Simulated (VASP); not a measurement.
# Si (Fd-3m) in VASP: single point with LDA

Aim: the single point of Si with LDA.

Everything below comes from runs of VASP 6.6.1. Logs are shortened: lines on timing, memory, paths and dates and some standing lists are left out, and cuts for length are marked.

## 1. The cell of the first run

Symmetry: Fd-3m, No. 227, cubic system. Conventional cell: a = 5.402 Å, b = 5.402 Å, c = 5.402 Å, α = 90.00°, β = 90.00°, γ = 90.00°. Si (site symmetry -43m) has 4 Si at 2.34 Å within 3.1 Å.

## 2. Single point, LDA

File INCAR:

```
PREC = Accurate
ENCUT = 500
EDIFF = 1E-6
ISMEAR = 0
SIGMA = 0.02
LREAL = F
LASPH = T
NELM = 120
ALGO = Normal
ISIF = 2
LWAVE = F
LCHARG = F
NBANDS = 11
GGA_COMPAT = F
```

File KPOINTS:

```
Automatic mesh
0
Gamma
  10 10 10
```

File POSCAR:

```
Si
1.0
    0.0000000000      2.7009244574      2.7009244574
    2.7009244574      0.0000000000      2.7009244574
    2.7009244574      2.7009244574      0.0000000000
Si
2
Direct
    0.0000000000      0.0000000000      0.0000000000
    0.2500000000      0.2500000000      0.2500000000
```

Potentials or basis: VASP PAW LDA potentials, release 64 (Si).

The run is started by

```
$ cat potpaw_LDA.64/Si/POTCAR > POTCAR
$ mpirun -np 1 vasp_std > vasp.out
```

OUTCAR:

```text
PREC = Accurate
   ENCUT = 500
   EDIFF = 1E-6
   ISMEAR = 0
   LREAL = F
   LASPH = T
   NELM = 120
   ISIF = 2

 ion  position               nearest neighbor table
   1  0.000  0.000  0.000-   2 2.34   2 2.34   2 2.34   2 2.34
   2  0.250  0.250  0.250-   1 2.34   1 2.34   1 2.34   1 2.34

  LATTYP: Found a face centered cubic cell.
 ALAT       =     5.4018489148

  Lattice vectors:

 A1 = (   0.0000000000,   2.7009244574,   2.7009244574)
 A2 = (   2.7009244574,   0.0000000000,   2.7009244574)
 A3 = (   2.7009244574,   2.7009244574,   0.0000000000)

Analysis of symmetry for initial positions (statically):
=====================================================================
 Subroutine PRICEL returns:
 Original cell was already a primitive cell.

 Routine SETGRP: Setting up the symmetry group for a
 face centered cubic supercell.

 Subroutine GETGRP returns: Found 48 space group operations
 (whereof 24 operations were pure point group operations)
 out of a pool of 48 trial point group operations.

The static configuration has the point symmetry T_d .
 The point group associated with its full space group is O_h .

Analysis of symmetry for dynamics (positions and initial velocities):
=====================================================================
 Subroutine PRICEL returns:
 Original cell was already a primitive cell.

 Routine SETGRP: Setting up the symmetry group for a
 face centered cubic supercell.

 Subroutine GETGRP returns: Found 48 space group operations
 (whereof 24 operations were pure point group operations)
 out of a pool of 48 trial point group operations.

The dynamic configuration has the point symmetry T_d .
 The point group associated with its full space group is O_h .

 Subroutine INISYM returns: Found 48 space group operations
 (whereof 24 operations are pure point group operations),
 and found     1 'primitive' translations

----------------------------------------------------------------------------------------

                                     Primitive cell

  volume of cell :      39.4064

  direct lattice vectors                    reciprocal lattice vectors
     0.000000000  2.700924457  2.700924457    -0.185121801  0.185121801  0.185121801
     2.700924457  0.000000000  2.700924457     0.185121801 -0.185121801  0.185121801
     2.700924457  2.700924457  0.000000000     0.185121801  0.185121801 -0.185121801

  length of vectors
     3.819683999  3.819683999  3.819683999     0.320640365  0.320640365  0.320640365

  position of ions in fractional coordinates (direct lattice)
     0.000000000  0.000000000  0.000000000
     0.250000000  0.250000000  0.250000000

  ion indices of the primitive-cell ions
   primitive index   ion index
                 1           1
                 2           2

----------------------------------------------------------------------------------------

 KPOINTS: Automatic mesh

Automatic generation of k-mesh.
 Grid dimensions read from file:
 generate k-points for:   10   10   10

 Generating k-lattice:

  Cartesian coordinates                     Fractional coordinates (reciprocal lattice)
    -0.018512180  0.018512180  0.018512180     0.100000000  0.000000000  0.000000000
     0.018512180 -0.018512180  0.018512180     0.000000000  0.100000000  0.000000000
     0.018512180  0.018512180 -0.018512180     0.000000000  0.000000000  0.100000000

  Length of vectors
     0.032064036  0.032064036  0.032064036

  Shift w.r.t. Gamma in fractional coordinates (k-lattice)
     0.000000000  0.000000000  0.000000000

 Subroutine IBZKPT returns following result:
 ===========================================

 Found     47 irreducible k-points:

 Following reciprocal coordinates:
            Coordinates               Weight
  0.000000  0.000000  0.000000      1.000000
  0.100000  0.000000  0.000000      8.000000
  0.200000  0.000000  0.000000      8.000000
  0.300000  0.000000  0.000000      8.000000
  0.400000  0.000000  0.000000      8.000000
  0.500000  0.000000  0.000000      4.000000
[... 16 lines left out ...]
  0.300000  0.300000  0.000000      6.000000
  0.400000  0.300000  0.000000     24.000000
 [... further k-points ...]
   k-points           NKPTS =     47   k-points in BZ     NKDIM =     47   number of bands    NBANDS=     11
   number of dos      NEDOS =    301   number of ions     NIONS =      2
   total plane-waves  NPLWV =  21952
   dimension x,y,z NGX =    28 NGY =   28 NGZ =   28
   dimension x,y,z NGXF=    56 NGYF=   56 NGZF=   56
   ions per type =               2
   NGX,Y,Z   is equivalent  to a cutoff of  12.19, 12.19, 12.19 a.u.
   NGXF,Y,Z  is equivalent  to a cutoff of  24.37, 24.37, 24.37 a.u.
 SYSTEM =  unknown system
   PREC   = accura    normal or accurate (medium, high low for compatibility)
   ISTART =      0    job   : 0-new  1-cont  2-samecut
   ICHARG =      2    charge: 1-file 2-atom 10-const
   ISPIN  =      1    spin polarized calculation?
   LNONCOLLINEAR =      F non collinear calculations
   LSORBIT =      F    spin-orbit coupling
   LASPH  =      T    aspherical Exc in radial PAW
   ENCUT  =  500.0 eV  36.75 Ry    6.06 a.u.   6.96  6.96  6.96*2*pi/ulx,y,z
   NELM   =    120;   NELMIN=  2; NELMDL= -5     # of ELM steps
   EDIFF  = 0.1E-05   stopping-criterion for ELM
   LREAL  =      F    real-space projection
   EDIFFG = 0.1E-04   stopping-criterion for IOM
   NSW    =      0    number of steps for IOM
   IBRION =     -1    ionic relax: 0-MD 1-quasi-New 2-CG
   NFREE  =      0    steps in history (QN), initial steepest desc. (CG)
   ISIF   =      2    stress and relaxation
   ISYM   =      2    0-nonsym 1-usesym 2-fastsym
   POTIM  = 0.5000    time-step for ionic-motion
   TEBEG  =    0.0;   TEEND  =   0.0 temperature during run
   PSTRESS=    0.0 pullay stress
   NELECT =       8.0000    total number of electrons
   NUPDOWN=      -1.0000    fix difference up-down
   EMIN   =  10.00;   EMAX   =-10.00  energy-range for DOS
   EFERMI =   0.00;   METHOD = LEGACY
   ISMEAR =     0;   SIGMA  =   0.02  broadening in eV -4-tet -1-fermi 0-gaus
   EFERMI_NEDOS =   21; number of points for ismear=-14 and -15
   IALGO  =     38    algorithm
   IMIX   =      4    mixing-type and parameters
     AMIX     =   0.40;   BMIX     =  1.00
     AMIX_MAG =   1.60;   BMIX_MAG =  1.00
  volume/ion in A,a.u.               =      19.70       132.96
  Fermi-wavevector in a.u.,A,eV,Ry     =   0.962164  1.818226 12.595721  0.925759
  Thomas-Fermi vector in A             =   2.091599
   LORBIT       =      0    0 simple, 1 ext, 2 COOP (PROOUT), +10 PAW based schemes
   GGA     = CA    functional components
   LHFCALC =     F    Hartree Fock is set to
   AEXX    =    0.0000 exact exchange contribution
   IVDW    =     0    specifies the selected vdW correction
   LEPSILON=     F    determine dielectric tensor
   LRPA    =     F    only Hartree local field effects (RPA)
 non-spin polarized calculation
 Gauss-broadening in eV      SIGMA  =   0.02
  energy-cutoff  :      500.00
  volume of cell :       39.41
 maximum number of plane-waves:      1012
   NGX = 13   NGY = 13   NGZ = 13

 number of electron       8.0000001 magnetization

 Free energy of the ion-electron system (eV)
  ---------------------------------------------------
  ext. energy  EPLUGINS =         0.00000000
  ---------------------------------------------------
  free energy    TOTEN  =       -11.91904226 eV

  energy without entropy =      -11.91904226  energy(sigma->0) =      -11.91904226

 E-fermi :   6.0969     XC(G=0):  -9.6658

 val. band max:        5.9340927197   @ k =   0.0000   0.0000   0.0000
 cond. band min:       6.3864995246   @ k =   0.4000   0.4000   0.0000
 fundamental gap:      0.4524068049
 Fermi energy:         6.0968513687

 k-point     1 :       0.0000    0.0000    0.0000
  band No.  band energies     occupation
      1      -6.1329      2.00000
      2       5.9341      2.00000
      3       5.9341      2.00000
      4       5.9341      2.00000
      5       8.4649      0.00000
      6       8.4649      0.00000
      7       8.4649      0.00000
      8       9.3270      0.00000
      9      13.6700      0.00000
     10      13.6700      0.00000
     11      13.6797      0.00000

 k-point     2 :       0.1000    0.0000    0.0000
  band No.  band energies     occupation
      1      -6.0002      2.00000
      2       4.7752      2.00000
      3       5.7318      2.00000
      4       5.7318      2.00000
      5       8.4765      0.00000
      6       8.7618      0.00000
      7       8.7618      0.00000
      8      10.2398      0.00000
      9      13.2912      0.00000
     10      13.2912      0.00000
     11      14.2368      0.00000

 k-point     3 :       0.2000    0.0000    0.0000
  band No.  band energies     occupation
      1      -5.6080      2.00000
      2       2.8914      2.00000
      3       5.3464      2.00000
      4       5.3464      2.00000
      5       8.1135      0.00000
      6       9.2721      0.00000
      7       9.2721      0.00000
      8      11.9816      0.00000
      9      12.9580      0.00000
     10      12.9580      0.00000
     11      14.9150      0.00000

 k-point     4 :       0.3000    0.0000    0.0000
  band No.  band energies     occupation
      1      -4.9826      2.00000
      2       1.0830      2.00000
      3       5.0095      2.00000
      4       5.0095      2.00000
      5       7.7457      0.00000
      6       9.4304      0.00000
      7       9.4304      0.00000
      8      13.4976      0.00000
      9      13.5084      0.00000
     10      13.5084      0.00000
     11      14.7154      0.00000

 k-point     5 :       0.4000    0.0000    0.0000
  band No.  band energies     occupation
      1      -4.2198      2.00000
      2      -0.4165      2.00000
      3       4.7967      2.00000
      4       4.7967      2.00000
      5       7.5036      0.00000
      6       9.2997      0.00000
      7       9.2997      0.00000
      8      13.5962      0.00000
      9      14.9150      0.00000
     10      14.9150      0.00000
     11      15.9754      0.00000
[... 211 lines left out ...]
 k-point    21 :      -0.3000    0.2000    0.0000
  band No.  band energies     occupation
      1      -4.0325      2.00000
      2       0.1716      2.00000
      3       2.4071      2.00000
      4       4.6020      2.00000
      5       8.3200      0.00000
      6      10.4381      0.00000
      7      10.4932      0.00000
      8      12.6078      0.00000
      9      12.7170      0.00000
     10      15.4487      0.00000
     11      17.7876      0.00000

 k-point    22 :      -0.2000    0.2000    0.0000
  band No.  band energies     occupation
      1      -4.7637      2.00000
      2       1.4307      2.00000
      3       2.8618      2.00000
      4       5.0812      2.00000
      5       8.7853      0.00000
      6       9.9050      0.00000
      7      10.1921      0.00000
      8      11.6258      0.00000
      9      11.9978      0.00000
     10      16.5595      0.00000
     11      16.7496      0.00000

 k-point    23 :       0.3000    0.3000    0.0000
  band No.  band energies     occupation
      1      -4.5619      2.00000
      2       1.5073      2.00000
      3       3.6686      2.00000
      4       3.6686      2.00000
      5       6.6833      0.00000
      6       8.2305      0.00000
      7      12.5842      0.00000
      8      12.5842      0.00000
      9      15.0846      0.00000
     10      15.4244      0.00000
     11      18.2762      0.00000

 k-point    24 :       0.4000    0.3000    0.0000
  band No.  band energies     occupation
      1      -3.9398      2.00000
      2       0.4917      2.00000
      3       3.0196      2.00000
      4       3.4620      2.00000
      5       6.8715      0.00000
      6       8.0658      0.00000
      7      12.8841      0.00000
      8      12.9993      0.00000
      9      16.4399      0.00000
     10      16.7255      0.00000
     11      18.0329      0.00000

 [... further k-points ...]

------------------------ aborting loop because EDIFF is reached ----------------------------------------

  FORCE on cell =-STRESS in cart. coord.  units (eV):
  Direction    XX          YY          ZZ          XY          YZ          ZX
  --------------------------------------------------------------------------------------
  -------------------------------------------------------------------------------------
  Total        0.0128858      0.0128858      0.0128858      0.0000000      0.0000000     -0.0000000
  in kB        0.5239083      0.5239083      0.5239083      0.0000000      0.0000000     -0.0000000
  external PRESSURE =       0.5239083 kB  Pullay stress =       0.0000000 kB

 VOLUME and BASIS-vectors are now :
 -----------------------------------------------------------------------------
  energy-cutoff  :      500.00
  volume of cell :       39.41
      direct lattice vectors                 reciprocal lattice vectors
     0.000000000  2.700924457  2.700924457    -0.185121801  0.185121801  0.185121801
     2.700924457  0.000000000  2.700924457     0.185121801 -0.185121801  0.185121801
     2.700924457  2.700924457  0.000000000     0.185121801  0.185121801 -0.185121801

 POSITION                                       TOTAL-FORCE (eV/Angst)
 -----------------------------------------------------------------------------------
      0.00000      0.00000      0.00000         0.000000     -0.000000      0.000000
      1.35046      1.35046      1.35046        -0.000000      0.000000     -0.000000
 -----------------------------------------------------------------------------------
    total drift:                                0.000000      0.000000     -0.000000

  FREE ENERGIE OF THE ION-ELECTRON SYSTEM (eV)
  ---------------------------------------------------
  free  energy   TOTEN  =       -11.9190422599 eV

  energy  without entropy=      -11.9190422599  energy(sigma->0) =      -11.91904226
```

Run time: 24 s. Hardware: 1 thread of Intel Xeon 8481C, shared host; peak memory 0.14 GiB.

What came out:

```yaml
Free_energy: -11.9190 eV
Pressure: 0.1 GPa
Band_gap_on_the_k_mesh: 0.45 eV (least direct gap 2.53 eV)
```

Levels at points of the mesh, in eV from the valence-band top:
| k point | band 2 | band 3 | band 4 | band 5 | band 6 | band 7 |
| --- | --- | --- | --- | --- | --- | --- |
| (0.00, 0.00, 0.00) | 0.00 | 0.00 | 0.00 | 2.53 | 2.53 | 2.53 |
| (0.50, 0.00, 0.00) | -7.07 | -1.21 | -1.21 | 1.49 | 3.29 | 3.29 |
| (0.50, 0.50, 0.00) | -7.87 | -2.89 | -2.89 | 0.57 | 0.57 | 10.11 |

A k mesh can miss the band edges.
